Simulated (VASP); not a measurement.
# BiTeI in VASP: single point with PBE

Aim: the single point of BiTeI with PBE.

All numbers are computed with VASP 6.6.1; they aren't measurements. Logs are shortened: lines on timing, memory, paths and dates and some standing lists are left out, and cuts for length are marked.

## (1) The cell of the first run

The cell holds a slab with vacuum, 3 atoms: a = 4.402 Å, b = 4.402 Å, c = 30.795 Å, α = 90.00°, β = 90.00°, γ = 120.00°.

## (2) Single point, PBE

INCAR

```
ALGO = Normal ; DIPOL = 0.5 0.5 0.292
EDIFF = 1E-6 ; ENCUT = 400
GGA = PE ; GGA_COMPAT = False
IDIPOL = 3 ; ISIF = 2
ISMEAR = 0 ; LASPH = True
LCHARG = False ; LDIPOL = True
LREAL = False ; LWAVE = False
NBANDS = 21 ; NELM = 120
NELMDL = -8 ; PREC = Accurate
SIGMA = 0.01
```

KPOINTS

```
k-points
0
Gamma
  6 6 1
```

POSCAR

```
BiTeI
1.0
    4.4018413670      0.0000000000      0.0000000000
   -2.2009206835      3.8121064472      0.0000000000
    0.0000000000      0.0000000000     30.7952756536
Bi Te I
1 1 1
Direct
    0.0000000000      0.0000000000      0.2962930924
    0.3333333333      0.6666666667      0.3512277684
    0.6666666667      0.3333333333      0.2292369997
```

Potentials or basis: VASP PAW PBE potentials, release 64 (Bi_d, Te, I).

On the command line:

```bash
> cat potpaw_PBE.64/Bi_d/POTCAR potpaw_PBE.64/Te/POTCAR potpaw_PBE.64/I/POTCAR > POTCAR
> mpirun -np 1 vasp_std > vasp.out
```

OUTCAR:

```text
EDIFF = 1E-6
   ENCUT = 400
   GGA = PE
   ISIF = 2
   ISMEAR = 0
   LASPH = True
   LREAL = False
   NELM = 120
   NELMDL = -8
   PREC = Accurate

 ion  position               nearest neighbor table
   1  0.000  0.000  0.296-   2 3.05   2 3.05   2 3.05   3 3.27   3 3.27   3 3.27
   2  0.333  0.667  0.351-   1 3.05   1 3.05   1 3.05
   3  0.667  0.333  0.229-   1 3.27   1 3.27   1 3.27

  LATTYP: Found a hexagonal cell.
 ALAT       =     4.4018413670
 C/A-ratio  =     6.9959985120

  Lattice vectors:

 A1 = (   4.4018413670,   0.0000000000,   0.0000000000)
 A2 = (  -2.2009206835,   3.8121064472,   0.0000000000)
 A3 = (   0.0000000000,   0.0000000000,  30.7952756536)

Analysis of symmetry for initial positions (statically):
=====================================================================
 Subroutine PRICEL returns:
 Original cell was already a primitive cell.

 Routine SETGRP: Setting up the symmetry group for a
 hexagonal supercell.

 Subroutine GETGRP returns: Found  6 space group operations
 (whereof  6 operations were pure point group operations)
 out of a pool of 24 trial point group operations.

The static configuration has the point symmetry C_3v.

Analysis of symmetry for dynamics (positions and initial velocities):
=====================================================================
 Subroutine PRICEL returns:
 Original cell was already a primitive cell.

 Routine SETGRP: Setting up the symmetry group for a
 hexagonal supercell.

 Subroutine GETGRP returns: Found  6 space group operations
 (whereof  6 operations were pure point group operations)
 out of a pool of 24 trial point group operations.

The dynamic configuration has the point symmetry C_3v.

 Subroutine INISYM returns: Found  6 space group operations
 (whereof  6 operations are pure point group operations),
 and found     1 'primitive' translations

----------------------------------------------------------------------------------------

                                     Primitive cell

  volume of cell :     516.7536

  direct lattice vectors                    reciprocal lattice vectors
     4.401841367  0.000000000  0.000000000     0.227177655  0.131161080  0.000000000
    -2.200920684  3.812106447  0.000000000     0.000000000  0.262322161  0.000000000
     0.000000000  0.000000000 30.795275654     0.000000000  0.000000000  0.032472513

  length of vectors
     4.401841367  4.401841367 30.795275654     0.262322161  0.262322161  0.032472513

  position of ions in fractional coordinates (direct lattice)
     0.000000000  0.000000000  0.296293092
     0.333333333  0.666666667  0.351227768
     0.666666667  0.333333333  0.229237000

  ion indices of the primitive-cell ions
   primitive index   ion index
                 1           1
                 2           2
                 3           3

----------------------------------------------------------------------------------------

 KPOINTS: k-points

Automatic generation of k-mesh.
 Grid dimensions read from file:
 generate k-points for:    6    6    1

 Generating k-lattice:

  Cartesian coordinates                     Fractional coordinates (reciprocal lattice)
     0.037862943  0.021860180  0.000000000     0.166666667  0.000000000  0.000000000
     0.000000000  0.043720360  0.000000000     0.000000000  0.166666667  0.000000000
     0.000000000  0.000000000  0.032472513     0.000000000  0.000000000  1.000000000

  Length of vectors
     0.043720360  0.043720360  0.032472513

  Shift w.r.t. Gamma in fractional coordinates (k-lattice)
     0.000000000  0.000000000  0.000000000

 Subroutine IBZKPT returns following result:
 ===========================================

 Found      7 irreducible k-points:

 Following reciprocal coordinates:
            Coordinates               Weight
  0.000000  0.000000  0.000000      1.000000
  0.166667  0.000000  0.000000      6.000000
  0.333333  0.000000  0.000000      6.000000
  0.500000  0.000000  0.000000      3.000000
  0.166667  0.166667  0.000000      6.000000
  0.333333  0.166667  0.000000     12.000000
  0.333333  0.333333  0.000000      2.000000
   k-points           NKPTS =      7   k-points in BZ     NKDIM =      7   number of bands    NBANDS=     21
   number of dos      NEDOS =    301   number of ions     NIONS =      3
   total plane-waves  NPLWV = 189000
   dimension x,y,z NGX =    30 NGY =   30 NGZ =  210
   dimension x,y,z NGXF=    60 NGYF=   60 NGZF=  420
   ions per type =               1   1   1
   NGX,Y,Z   is equivalent  to a cutoff of  11.33, 11.33, 11.34 a.u.
   NGXF,Y,Z  is equivalent  to a cutoff of  22.66, 22.66, 22.67 a.u.
 SYSTEM =  unknown system
   PREC   = accura    normal or accurate (medium, high low for compatibility)
   ISTART =      0    job   : 0-new  1-cont  2-samecut
   ICHARG =      2    charge: 1-file 2-atom 10-const
   ISPIN  =      1    spin polarized calculation?
   LNONCOLLINEAR =      F non collinear calculations
   LSORBIT =      F    spin-orbit coupling
   LASPH  =      T    aspherical Exc in radial PAW
   ENCUT  =  400.0 eV  29.40 Ry    5.42 a.u.   7.18  7.18 50.22*2*pi/ulx,y,z
   NELM   =    120;   NELMIN=  2; NELMDL= -8     # of ELM steps
   EDIFF  = 0.1E-05   stopping-criterion for ELM
   LREAL  =      F    real-space projection
   EDIFFG = 0.1E-04   stopping-criterion for IOM
   NSW    =      0    number of steps for IOM
   IBRION =     -1    ionic relax: 0-MD 1-quasi-New 2-CG
   NFREE  =      0    steps in history (QN), initial steepest desc. (CG)
   ISIF   =      2    stress and relaxation
   ISYM   =      2    0-nonsym 1-usesym 2-fastsym
   POTIM  = 0.5000    time-step for ionic-motion
   TEBEG  =    0.0;   TEEND  =   0.0 temperature during run
   PSTRESS=    0.0 pullay stress
   NELECT =      28.0000    total number of electrons
   NUPDOWN=      -1.0000    fix difference up-down
   EMIN   =  10.00;   EMAX   =-10.00  energy-range for DOS
   EFERMI =   0.00;   METHOD = LEGACY
   ISMEAR =     0;   SIGMA  =   0.01  broadening in eV -4-tet -1-fermi 0-gaus
   EFERMI_NEDOS =   21; number of points for ismear=-14 and -15
   IALGO  =     38    algorithm
   IMIX   =      4    mixing-type and parameters
     AMIX     =   0.40;   BMIX     =  1.00
     AMIX_MAG =   1.60;   BMIX_MAG =  1.00
  volume/ion in A,a.u.               =     172.25      1162.41
  Fermi-wavevector in a.u.,A,eV,Ry     =   0.619488  1.170663  5.221448  0.383766
  Thomas-Fermi vector in A             =   1.678303
   LORBIT       =      0    0 simple, 1 ext, 2 COOP (PROOUT), +10 PAW based schemes
   GGA     = PE    functional components
   LHFCALC =     F    Hartree Fock is set to
   AEXX    =    0.0000 exact exchange contribution
   IVDW    =     0    specifies the selected vdW correction
   LEPSILON=     F    determine dielectric tensor
   LRPA    =     F    only Hartree local field effects (RPA)
 non-spin polarized calculation
 Gauss-broadening in eV      SIGMA  =   0.01
  energy-cutoff  :      400.00
  volume of cell :      516.75
 maximum number of plane-waves:      9441
 NGX is ok and might be reduce to    30
   NGX = 15   NGY = 15   NGZ =101

 number of electron      28.0000017 magnetization

 dipolmoment           0.000000      0.000000     -0.034145 electrons x Angstroem

 Free energy of the ion-electron system (eV)
  ---------------------------------------------------
  ext. energy  EPLUGINS =         0.00000000
  ---------------------------------------------------
  free energy    TOTEN  =        -9.64670343 eV

  energy without entropy =       -9.64670343  energy(sigma->0) =       -9.64670343

 E-fermi :  -3.6068     XC(G=0):  -2.2825

 val. band max:       -3.6896887588   @ k =   0.1667   0.0000   0.0000
 cond. band min:      -2.1417266023   @ k =   0.0000   0.0000   0.0000
 fundamental gap:      1.5479621565
 Fermi energy:        -3.6068439349

 k-point     1 :       0.0000    0.0000    0.0000
  band No.  band energies     occupation
      1     -26.1506      2.00000
      2     -26.1506      2.00000
      3     -26.1480      2.00000
      4     -26.1421      2.00000
      5     -26.1421      2.00000
      6     -16.1918      2.00000
[... 13 lines left out ...]
     20       2.1428      0.00000
     21       2.5541      0.00000

 k-point     2 :       0.1667    0.0000    0.0000
  band No.  band energies     occupation
      1     -26.1528      2.00000
      2     -26.1482      2.00000
      3     -26.1462      2.00000
      4     -26.1433      2.00000
      5     -26.1417      2.00000
      6     -16.0026      2.00000
[... 13 lines left out ...]
     20       2.3821      0.00000
     21       2.4872      0.00000

 k-point     3 :       0.3333    0.0000    0.0000
  band No.  band energies     occupation
      1     -26.1578      2.00000
      2     -26.1467      2.00000
      3     -26.1462      2.00000
      4     -26.1406      2.00000
      5     -26.1380      2.00000
      6     -15.5309      2.00000
[... 13 lines left out ...]
     20       2.9333      0.00000
     21       3.3038      0.00000

 k-point     4 :       0.5000    0.0000    0.0000
  band No.  band energies     occupation
      1     -26.1604      2.00000
      2     -26.1477      2.00000
      3     -26.1463      2.00000
      4     -26.1384      2.00000
      5     -26.1351      2.00000
      6     -15.2172      2.00000
[... 13 lines left out ...]
     20       3.6966      0.00000
     21       3.8197      0.00000

 k-point     5 :       0.1667    0.1667    0.0000
  band No.  band energies     occupation
      1     -26.1550      2.00000
      2     -26.1478      2.00000
      3     -26.1444      2.00000
      4     -26.1440      2.00000
      5     -26.1388      2.00000
      6     -15.6675      2.00000
[... 13 lines left out ...]
     20       2.6784      0.00000
     21       2.8941      0.00000

 k-point     6 :       0.3333    0.1667    0.0000
  band No.  band energies     occupation
      1     -26.1576      2.00000
      2     -26.1481      2.00000
      3     -26.1454      2.00000
      4     -26.1402      2.00000
      5     -26.1366      2.00000
      6     -15.2415      2.00000
[... 13 lines left out ...]
     20       3.4761      0.00000
     21       3.7525      0.00000

 k-point     7 :       0.3333    0.3333    0.0000
  band No.  band energies     occupation
      1     -26.1550      2.00000
      2     -26.1510      2.00000
      3     -26.1406      2.00000
      4     -26.1403      2.00000
      5     -26.1403      2.00000
      6     -15.0995      2.00000
[... 13 lines left out ...]
     20       3.5077      0.00000
     21       3.9010      0.00000

------------------------ aborting loop because EDIFF is reached ----------------------------------------

 vacuum level on the upper side and lower side of the slab       (xc-potential included)        -0.186         0.175

  FORCE on cell =-STRESS in cart. coord.  units (eV):
  Direction    XX          YY          ZZ          XY          YZ          ZX
  --------------------------------------------------------------------------------------
  -------------------------------------------------------------------------------------
  Total        0.4052155      0.4052155      0.3623508      0.0000000      0.0000000      0.0000000
  in kB        1.2563571      1.2563571      1.1234565      0.0000000      0.0000000      0.0000000
  external PRESSURE =       1.2120569 kB  Pullay stress =       0.0000000 kB

 VOLUME and BASIS-vectors are now :
 -----------------------------------------------------------------------------
  energy-cutoff  :      400.00
  volume of cell :      516.75
      direct lattice vectors                 reciprocal lattice vectors
     4.401841367  0.000000000  0.000000000     0.227177655  0.131161080  0.000000000
    -2.200920684  3.812106447  0.000000000     0.000000000  0.262322161  0.000000000
     0.000000000  0.000000000 30.795275654     0.000000000  0.000000000  0.032472513

 POSITION                                       TOTAL-FORCE (eV/Angst)
 -----------------------------------------------------------------------------------
      0.00000      0.00000      9.12443         0.000000      0.000000     -0.091995
     -0.00000      2.54140     10.81616        -0.000000     -0.000000      0.156015
      2.20092      1.27070      7.05942        -0.000000      0.000000     -0.064019
 -----------------------------------------------------------------------------------
    total drift:                                0.000000     -0.000000      0.000932

  FREE ENERGIE OF THE ION-ELECTRON SYSTEM (eV)
  ---------------------------------------------------
  free  energy   TOTEN  =        -9.6467034281 eV

  energy  without entropy=       -9.6467034281  energy(sigma->0) =       -9.64670343

 vacuum level on the upper side and lower side of the slab         1.971         2.339
```

Run time: 1.9 min. Hardware: 1 thread of Intel Xeon (Emerald Rapids), shared host; peak memory 0.51 GiB.

Results:

```yaml
Free_energy: -9.6467 eV
Largest_force: 0.156 eV/Å
Band_gap_on_the_k_mesh: 1.55 eV (least direct gap 1.94 eV)
```

Forces in eV/Å, atoms in the order of the input:
```
Bi   0.000  0.000 -0.092
Te   0.000  0.000  0.156
I    0.000  0.000 -0.064
```

Caveat: spin-orbit coupling is left out, which moves the levels of the heavy elements.
